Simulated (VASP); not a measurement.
# SCH4 in VASP: notebook

SCH4 is run at these levels: PBE+D3(BJ), revPBE+D3(BJ), PBE; tasks: single point.

Program: VASP 6.6.1. These are calculated values, not measurements. Logs are shortened: lines on timing, memory, paths and dates and some standing lists are left out, and cuts for length are marked.

## (1) The cell of the first run

The cell holds a molecule in a box, 6 atoms: a = 13.580 Å, b = 14.080 Å, c = 14.580 Å, α = 90.00°, β = 90.00°, γ = 90.00°.

## (2) Single point, PBE+D3(BJ)

INCAR reads:

```
PREC = Accurate
ENCUT = 520
EDIFF = 1E-6
ISMEAR = 0
SIGMA = 0.005
LREAL = F
LASPH = T
NELM = 120
ALGO = Normal
ISIF = 2
LWAVE = F
LCHARG = F
GGA = PE
IVDW = 12
NBANDS = 16
GGA_COMPAT = F
NELMDL = -8
```

KPOINTS reads:

```
Automatic mesh
0
Gamma
  1 1 1
```

POSCAR reads:

```
H4CS
1.0
   13.5797842126      0.0000000000      0.0000000000
    0.0000000000     14.0797842126      0.0000000000
    0.0000000000      0.0000000000     14.5797842126
S C H
1 1 4
Direct
    0.5458785100      0.4785744400      0.5827843300
    0.4934017100      0.5314308300      0.4797431200
    0.5247832100      0.3872909100      0.5617619100
    0.5313557400      0.5067348200      0.4179066000
    0.5045656500      0.6082371900      0.4863961900
    0.4142871500      0.5172979400      0.4746820200
```

Potentials or basis: VASP PAW PBE potentials, release 64 (S, C, H).

Command:

```
$ cat potpaw_PBE.64/S/POTCAR potpaw_PBE.64/C/POTCAR potpaw_PBE.64/H/POTCAR > POTCAR
$ mpirun -np 1 vasp_gam > vasp.out
```

OUTCAR:

```text
PREC = Accurate
   ENCUT = 520
   EDIFF = 1E-6
   ISMEAR = 0
   LREAL = F
   LASPH = T
   NELM = 120
   ISIF = 2
   GGA = PE
   IVDW = 12
   NELMDL = -8
 IVDW          = 12

 ion  position               nearest neighbor table
   1  0.546  0.479  0.583-   3 1.35   2 1.82
   2  0.493  0.531  0.480-   6 1.10   4 1.10   5 1.10   1 1.82
   3  0.525  0.387  0.562-   1 1.35
   4  0.531  0.507  0.418-   2 1.10
   5  0.505  0.608  0.486-   2 1.10
   6  0.414  0.517  0.475-   2 1.10

  LATTYP: Found a simple orthorhombic cell.
 ALAT       =    13.5797842126
 B/A-ratio  =     1.0368194363
 C/A-ratio  =     1.0736388726

  Lattice vectors:

 A1 = (  13.5797842126,   0.0000000000,   0.0000000000)
 A2 = (   0.0000000000,  14.0797842126,   0.0000000000)
 A3 = (   0.0000000000,   0.0000000000,  14.5797842126)

Analysis of symmetry for initial positions (statically):
=====================================================================
 Subroutine PRICEL returns:
 Original cell was already a primitive cell.

 Routine SETGRP: Setting up the symmetry group for a
 simple orthorhombic supercell.

 Subroutine GETGRP returns: Found  1 space group operations
 (whereof  1 operations were pure point group operations)
 out of a pool of  8 trial point group operations.

The static configuration has the point symmetry C_1 .

Analysis of symmetry for dynamics (positions and initial velocities):
=====================================================================
 Subroutine PRICEL returns:
 Original cell was already a primitive cell.

 Routine SETGRP: Setting up the symmetry group for a
 simple orthorhombic supercell.

 Subroutine GETGRP returns: Found  1 space group operations
 (whereof  1 operations were pure point group operations)
 out of a pool of  8 trial point group operations.

The dynamic configuration has the point symmetry C_1 .

 Subroutine INISYM returns: Found  1 space group operations
 (whereof  1 operations are pure point group operations),
 and found     1 'primitive' translations

----------------------------------------------------------------------------------------

                                     Primitive cell

  volume of cell :    2787.6610

  direct lattice vectors                    reciprocal lattice vectors
    13.579784213  0.000000000  0.000000000     0.073638873  0.000000000  0.000000000
     0.000000000 14.079784213  0.000000000     0.000000000  0.071023816  0.000000000
     0.000000000  0.000000000 14.579784213     0.000000000  0.000000000  0.068588121

  length of vectors
    13.579784213 14.079784213 14.579784213     0.073638873  0.071023816  0.068588121

  position of ions in fractional coordinates (direct lattice)
     0.545878510  0.478574440  0.582784330
     0.493401710  0.531430830  0.479743120
     0.524783210  0.387290910  0.561761910
     0.531355740  0.506734820  0.417906600
     0.504565650  0.608237190  0.486396190
     0.414287150  0.517297940  0.474682020

  ion indices of the primitive-cell ions
   primitive index   ion index
                 1           1
                 2           2
                 3           3
                 4           4
                 5           5
                 6           6

----------------------------------------------------------------------------------------

 KPOINTS: Automatic mesh

Automatic generation of k-mesh.
 Grid dimensions read from file:
 generate k-points for:    1    1    1

 Generating k-lattice:

  Cartesian coordinates                     Fractional coordinates (reciprocal lattice)
     0.073638873  0.000000000  0.000000000     1.000000000  0.000000000  0.000000000
     0.000000000  0.071023816  0.000000000     0.000000000  1.000000000  0.000000000
     0.000000000  0.000000000  0.068588121     0.000000000  0.000000000  1.000000000

  Length of vectors
     0.073638873  0.071023816  0.068588121

  Shift w.r.t. Gamma in fractional coordinates (k-lattice)
     0.000000000  0.000000000  0.000000000

 Subroutine IBZKPT returns following result:
 ===========================================

 Found      1 irreducible k-points:

 Following reciprocal coordinates:
            Coordinates               Weight
  0.000000  0.000000  0.000000      1.000000
   k-points           NKPTS =      1   k-points in BZ     NKDIM =      1   number of bands    NBANDS=     16
   number of dos      NEDOS =    301   number of ions     NIONS =      6
   total plane-waves  NPLWV = ******
   dimension x,y,z NGX =   108 NGY =  108 NGZ =  108
   dimension x,y,z NGXF=   216 NGYF=  216 NGZF=  216
   ions per type =               1   1   4
   NGX,Y,Z   is equivalent  to a cutoff of  13.22, 12.75, 12.31 a.u.
   NGXF,Y,Z  is equivalent  to a cutoff of  26.44, 25.50, 24.63 a.u.
 SYSTEM =  unknown system
   PREC   = accura    normal or accurate (medium, high low for compatibility)
   ISTART =      0    job   : 0-new  1-cont  2-samecut
   ICHARG =      2    charge: 1-file 2-atom 10-const
   ISPIN  =      1    spin polarized calculation?
   LNONCOLLINEAR =      F non collinear calculations
   LSORBIT =      F    spin-orbit coupling
   LASPH  =      T    aspherical Exc in radial PAW
   ENCUT  =  520.0 eV  38.22 Ry    6.18 a.u.  25.25 26.18 27.11*2*pi/ulx,y,z
   NELM   =    120;   NELMIN=  2; NELMDL= -8     # of ELM steps
   EDIFF  = 0.1E-05   stopping-criterion for ELM
   LREAL  =      F    real-space projection
   EDIFFG = 0.1E-04   stopping-criterion for IOM
   NSW    =      0    number of steps for IOM
   IBRION =     -1    ionic relax: 0-MD 1-quasi-New 2-CG
   NFREE  =      0    steps in history (QN), initial steepest desc. (CG)
   ISIF   =      2    stress and relaxation
   ISYM   =      2    0-nonsym 1-usesym 2-fastsym
   POTIM  = 0.5000    time-step for ionic-motion
   TEBEG  =    0.0;   TEEND  =   0.0 temperature during run
   PSTRESS=    0.0 pullay stress
   NELECT =      14.0000    total number of electrons
   NUPDOWN=      -1.0000    fix difference up-down
   EMIN   =  10.00;   EMAX   =-10.00  energy-range for DOS
   EFERMI =   0.00;   METHOD = LEGACY
   ISMEAR =     0;   SIGMA  =   0.01  broadening in eV -4-tet -1-fermi 0-gaus
   EFERMI_NEDOS =   21; number of points for ismear=-14 and -15
   IALGO  =     38    algorithm
   IMIX   =      4    mixing-type and parameters
     AMIX     =   0.40;   BMIX     =  1.00
     AMIX_MAG =   1.60;   BMIX_MAG =  1.00
  volume/ion in A,a.u.               =     464.61      3135.34
  Fermi-wavevector in a.u.,A,eV,Ry     =   0.280352  0.529789  1.069383  0.078597
  Thomas-Fermi vector in A             =   1.129031
   LORBIT       =      0    0 simple, 1 ext, 2 COOP (PROOUT), +10 PAW based schemes
   GGA     = PE    functional components
   LHFCALC =     F    Hartree Fock is set to
   AEXX    =    0.0000 exact exchange contribution
   IVDW    =    12    specifies the selected vdW correction
   LEPSILON=     F    determine dielectric tensor
   LRPA    =     F    only Hartree local field effects (RPA)
 non-spin polarized calculation
 Gauss-broadening in eV      SIGMA  =   0.01
  energy-cutoff  :      520.00
  volume of cell :     2787.66
 maximum number of plane-waves:     37507
 NGX is ok and might be reduce to   108

 number of electron      13.9999999 magnetization

 Free energy of the ion-electron system (eV)
  ---------------------------------------------------
  ext. energy  EPLUGINS =         0.00000000
  ---------------------------------------------------
  free energy    TOTEN  =       -27.65190539 eV

  energy without entropy =      -27.65190539  energy(sigma->0) =      -27.65190539

 E-fermi :  -5.4226     XC(G=0):  -0.4131

 val. band max:       -5.4900181365   @ k =   0.0000   0.0000   0.0000
 cond. band min:      -0.8271595501   @ k =   0.0000   0.0000   0.0000
 fundamental gap:      4.6628585864
 Fermi energy:        -5.4225948901

 k-point     1 :       0.0000    0.0000    0.0000
  band No.  band energies     occupation
      1     -19.2480      2.00000
      2     -15.7955      2.00000
      3     -10.9090      2.00000
      4     -10.3398      2.00000
      5      -9.4463      2.00000
      6      -8.0412      2.00000
      7      -5.4900      2.00000
      8      -0.8272      0.00000
      9      -0.2537      0.00000
     10       0.0924      0.00000
     11       0.4487      0.00000
     12       0.4902      0.00000
     13       0.5630      0.00000
     14       0.7093      0.00000
     15       0.7528      0.00000
     16       0.9572      0.00000

------------------------ aborting loop because EDIFF is reached ----------------------------------------

 Edisp (eV)   -0.08198

 E8    (eV) :    -0.0250

  FORCE on cell =-STRESS in cart. coord.  units (eV):
  Direction    XX          YY          ZZ          XY          YZ          ZX
  --------------------------------------------------------------------------------------
  -------------------------------------------------------------------------------------
  Total      -0.06888    -0.16233    -0.13220    -0.00418     0.01419    -0.04173
  in kB      -0.03959    -0.09330    -0.07598    -0.00240     0.00815    -0.02399
  external pressure =       -0.07 kB  Pullay stress =        0.00 kB

 VOLUME and BASIS-vectors are now :
 -----------------------------------------------------------------------------
  energy-cutoff  :      520.00
  volume of cell :     2787.66
      direct lattice vectors                 reciprocal lattice vectors
    13.579784213  0.000000000  0.000000000     0.073638873  0.000000000  0.000000000
     0.000000000 14.079784213  0.000000000     0.000000000  0.071023816  0.000000000
     0.000000000  0.000000000 14.579784213     0.000000000  0.000000000  0.068588121

 POSITION                                       TOTAL-FORCE (eV/Angst)
 -----------------------------------------------------------------------------------
      7.41291      6.73822      8.49687        -0.038527     -0.045988     -0.063530
      6.70029      7.48243      6.99455         0.032811     -0.022958      0.064308
      7.12644      5.45297      8.19037         0.016963      0.066618      0.018996
      7.21570      7.13472      6.09299         0.007097     -0.002605     -0.016099
      6.85189      8.56385      7.09155        -0.000066      0.005037     -0.001297
      5.62593      7.28344      6.92076        -0.018279     -0.000104     -0.002378
 -----------------------------------------------------------------------------------
    total drift:                                0.000047     -0.000360      0.000233

  FREE ENERGIE OF THE ION-ELECTRON SYSTEM (eV)
  ---------------------------------------------------
  free  energy   TOTEN  =       -27.7338807370 eV

  energy  without entropy=      -27.7338807370  energy(sigma->0) =      -27.73388074
```

Wall time 4.8 min (1 thread of Intel Xeon 8481C, shared host); peak memory 1.9 GiB.

Results:

| Property | Result |
| --- | --- |
| Free energy | -27.7339 eV |
| Largest force | 0.087 eV/Å |
| Gap between the frontier levels | 4.66 eV |
| Dispersion energy per atom | -0.014 eV |

Forces in eV/Å, atoms in the order of the input:
```
S   -0.039 -0.046 -0.064
C    0.033 -0.023  0.064
H    0.017  0.067  0.019
H    0.007 -0.003 -0.016
H    0.000  0.005 -0.001
H   -0.018  0.000 -0.002
```

Levels at points of the mesh, in eV from the valence-band top:
| k point | band 3 | band 4 | band 5 | band 6 | band 7 | band 8 | band 9 | band 10 | band 11 | band 12 |
| --- | --- | --- | --- | --- | --- | --- | --- | --- | --- | --- |
| (0.00, 0.00, 0.00) | -5.42 | -4.85 | -3.96 | -2.55 | 0.00 | 4.66 | 5.24 | 5.58 | 5.94 | 5.98 |

## (3) Single point, revPBE+D3(BJ)

INCAR reads:

```
  PREC = Accurate
  ENCUT = 520
  EDIFF = 1E-6
  ISMEAR = 0
  SIGMA = 0.005
  LREAL = F
  LASPH = T
  NELM = 120
  ALGO = Normal
  ISIF = 2
  LWAVE = F
  LCHARG = F
  GGA = RE
  IVDW = 12
  NBANDS = 16
  GGA_COMPAT = F
  NELMDL = -8
```

KPOINTS is that of step 2.

POSCAR is that of step 2.

Potentials or basis: VASP PAW PBE potentials, release 64 (S, C, H).

Command:

```
$ cat potpaw_PBE.64/S/POTCAR potpaw_PBE.64/C/POTCAR potpaw_PBE.64/H/POTCAR > POTCAR
$ mpirun -np 1 vasp_gam > vasp.out
```

OUTCAR:

```text
PREC = Accurate
   ENCUT = 520
   EDIFF = 1E-6
   ISMEAR = 0
   LREAL = F
   LASPH = T
   NELM = 120
   ISIF = 2
   GGA = RE
   IVDW = 12
   NELMDL = -8
 IVDW          = 12

 ion  position               nearest neighbor table
   1  0.546  0.479  0.583-   3 1.35   2 1.82
   2  0.493  0.531  0.480-   6 1.10   4 1.10   5 1.10   1 1.82
   3  0.525  0.387  0.562-   1 1.35
   4  0.531  0.507  0.418-   2 1.10
   5  0.505  0.608  0.486-   2 1.10
   6  0.414  0.517  0.475-   2 1.10

  LATTYP: Found a simple orthorhombic cell.
 ALAT       =    13.5797842126
 B/A-ratio  =     1.0368194363
 C/A-ratio  =     1.0736388726

  Lattice vectors:

 A1 = (  13.5797842126,   0.0000000000,   0.0000000000)
 A2 = (   0.0000000000,  14.0797842126,   0.0000000000)
 A3 = (   0.0000000000,   0.0000000000,  14.5797842126)

Analysis of symmetry for initial positions (statically):
=====================================================================
 Subroutine PRICEL returns:
[... 155 lines left out ...]

 E-fermi :  -5.4259     XC(G=0):  -0.4458

 val. band max:       -5.4593872590   @ k =   0.0000   0.0000   0.0000
 cond. band min:      -0.8359043648   @ k =   0.0000   0.0000   0.0000
 fundamental gap:      4.6234828942
 Fermi energy:        -5.4259423145

 k-point     1 :       0.0000    0.0000    0.0000
  band No.  band energies     occupation
      1     -19.2291      2.00000
      2     -15.7854      2.00000
      3     -10.8770      2.00000
      4     -10.3126      2.00000
      5      -9.4149      2.00000
      6      -8.0149      2.00000
[... 8 lines left out ...]
     15       0.7156      0.00000
     16       0.9436      0.00000

------------------------ aborting loop because EDIFF is reached ----------------------------------------

 Edisp (eV)   -0.22053

 E8    (eV) :    -0.1326

  FORCE on cell =-STRESS in cart. coord.  units (eV):
  Direction    XX          YY          ZZ          XY          YZ          ZX
  --------------------------------------------------------------------------------------
  -------------------------------------------------------------------------------------
  Total      -0.00210    -0.08368     0.03621    -0.03227    -0.04737     0.02106
  in kB      -0.00121    -0.04810     0.02081    -0.01855    -0.02722     0.01210
  external pressure =       -0.01 kB  Pullay stress =        0.00 kB

 VOLUME and BASIS-vectors are now :
 -----------------------------------------------------------------------------
  energy-cutoff  :      520.00
  volume of cell :     2787.66
      direct lattice vectors                 reciprocal lattice vectors
    13.579784213  0.000000000  0.000000000     0.073638873  0.000000000  0.000000000
     0.000000000 14.079784213  0.000000000     0.000000000  0.071023816  0.000000000
     0.000000000  0.000000000 14.579784213     0.000000000  0.000000000  0.068588121

 POSITION                                       TOTAL-FORCE (eV/Angst)
 -----------------------------------------------------------------------------------
      7.41291      6.73822      8.49687         0.009287     -0.091740      0.036505
      6.70029      7.48243      6.99455         0.000736      0.018344     -0.004613
      7.12644      5.45297      8.19037         0.015242      0.061739      0.016582
      7.21570      7.13472      6.09299         0.017573     -0.013741     -0.039807
      6.85189      8.56385      7.09155         0.002217      0.033163     -0.002011
      5.62593      7.28344      6.92076        -0.045055     -0.007766     -0.006657
 -----------------------------------------------------------------------------------
    total drift:                                0.000051     -0.000365      0.000241

  FREE ENERGIE OF THE ION-ELECTRON SYSTEM (eV)
  ---------------------------------------------------
  free  energy   TOTEN  =       -27.7264354980 eV

  energy  without entropy=      -27.7264354980  energy(sigma->0) =      -27.72643550
```

It took 7.6 min on 1 thread of Intel Xeon (Emerald Rapids), shared host; peak memory 1.9 GiB.

Results:

```
Free energy                     : -27.7264 eV
Largest force                   : 0.099 eV/Å
Gap between the frontier levels : 4.62 eV
Dispersion energy per atom      : -0.037 eV
```

Forces in eV/Å, atoms in the order of the input:
```
S    0.009 -0.092  0.037
C    0.001  0.018 -0.005
H    0.015  0.062  0.017
H    0.018 -0.014 -0.040
H    0.002  0.033 -0.002
H   -0.045 -0.008 -0.007
```

Levels at points of the mesh, in eV from the valence-band top:
```tsv
k point	band 4	band 5	band 6	band 7	band 8	band 9	band 10	band 11
(0.00, 0.00, 0.00)	-4.85	-3.96	-2.56	0.00	4.62	5.19	5.53	5.84
```

Caveat: the PAW data sets were made with another functional, which shifts forces and pressure a little.

## (4) Single point, PBE

INCAR reads:

```
SYSTEM = H4CS
PREC = Accurate
ENCUT = 520
EDIFF = 1E-6
ISMEAR = 0
SIGMA = 0.005
LREAL = .FALSE.
LASPH = .TRUE.
NELM = 120
ALGO = Normal
ISIF = 2
LWAVE = .FALSE.
LCHARG = .FALSE.
GGA = PE
NBANDS = 16
GGA_COMPAT = .FALSE.
NELMDL = -8
```

KPOINTS reads:

```
Automatic mesh
0
G
  1 1 1
  0 0 0
```

POSCAR is that of step 3.

Command:

```
$ cat potpaw_PBE.64/S/POTCAR potpaw_PBE.64/C/POTCAR potpaw_PBE.64/H/POTCAR > POTCAR
$ mpirun -np 1 vasp_gam > vasp.out
```

Wall time 5.1 min (1 thread of Intel Xeon 8481C, shared host); peak memory 1.9 GiB.

It converged, with:

* Free energy: -27.6519 eV
* Largest force: 0.084 eV/Å
* Gap between the frontier levels: 4.66 eV

Forces on the atoms (eV/Å):
```
S   -0.036 -0.048 -0.059
C    0.032 -0.022  0.063
H    0.018  0.063  0.021
H    0.007 -0.002 -0.019
H   -0.001  0.007 -0.003
H   -0.020  0.001 -0.004
```

Levels at points of the mesh, in eV from the valence-band top:
| k point | band 4 | band 5 | band 6 | band 7 | band 8 | band 9 | band 10 | band 11 |
| --- | --- | --- | --- | --- | --- | --- | --- | --- |
| (0.00, 0.00, 0.00) | -4.85 | -3.96 | -2.55 | 0.00 | 4.66 | 5.24 | 5.58 | 5.94 |

## (5) The runs side by side

```tsv
level	gap on the mesh (eV)	largest force (eV/Å)
PBE+D3(BJ)	4.66	0.09
revPBE+D3(BJ)	4.62	0.10
PBE	4.66	0.08
```

Alike in all rows: task single point; potentials or basis VASP PAW PBE potentials, release 64 (S, C, H); no spin polarisation; cell as given; k mesh 1 × 1 × 1; cutoff (eV) 520; smearing gaussian 0.005 eV.

On the cell as given the gap runs from 4.62 eV (revPBE+D3(BJ)) to 4.66 eV (PBE+D3(BJ)).

Caveats: the PAW data sets were made with another functional, which shifts forces and pressure a little (at least some runs).

Total energies depend on the potentials used, so only differences within one code and one set of settings carry meaning.
